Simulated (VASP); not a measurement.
## TbBOs: single point with PBE

Crystal: TbBOs.

```xyz
3
Lattice="3.0258 0.0000 0.0000 0.0000 3.0258 0.0000 0.0000 0.0000 5.1960" Properties=species:S:1:pos:R:3 pbc="T T T"
Tb    1.5129    1.5129    0.0000
B     1.5129    1.5129    2.5980
Os    0.0000    0.0000    2.5980
```

The cell was generated, and may not be a known phase.

| Item | Value |
| --- | --- |
| Program | VASP 6.6.1 |
| Task | single point |
| Functional | PBE |
| Potentials or basis | VASP PAW PBE potentials, release 64 (Tb_3, B, Os), 4f in core |
| Cutoff | 600 eV |
| k mesh | 6 × 6 × 4 |
| Occupations | gaussian, width 0.1 eV |
| Spin | no spin polarisation |

```
Pressure               : 0.8 GPa
Band gap on the k mesh : zero (bands 10 and 11 overlap by 2.57 eV)
```

Stress tensor (GPa, compression positive):
```
0.82 0.00 0.00
0.00 0.82 0.00
0.00 0.00 0.71
```

Levels at points of the mesh, in eV from the Fermi level:
```tsv
k point	band 6	band 7	band 8	band 9	band 10	band 11	band 12	band 13	band 14	band 15
(0.00, 0.00, 0.00)	-4.48	-2.28	-1.50	-1.26	-1.26	-0.35	0.05	1.30	1.30	5.89
(0.50, 0.00, 0.00)	-5.44	-4.66	-2.11	-1.45	-0.69	-0.26	0.61	3.81	4.43	5.68
(0.50, 0.50, 0.00)	-3.86	-3.55	-2.70	-2.70	0.62	0.79	0.85	3.25	3.25	3.49
(0.00, 0.00, 0.50)	-5.04	-2.28	-1.92	-1.50	-1.03	-1.03	-0.57	0.85	0.85	6.20
(0.50, 0.00, 0.50)	-5.79	-5.50	-2.92	-0.83	-0.09	0.46	1.40	2.86	4.28	4.71
(0.50, 0.50, 0.50)	-3.38	-3.10	-3.10	-2.27	-1.62	-1.27	0.62	2.79	2.79	3.56
```

It took 14 s on 1 thread of Intel(R) Xeon(R) 6975P-C (Granite Rapids) (shared host), peak memory 0.19 GiB.

Caveat: spin-orbit coupling is left out, which moves the levels of the heavy elements; the 4f electrons are frozen in the core, so they carry no moment and show no levels. Spin polarisation is off, so any magnetic state and its effect on volume and gap are missing.
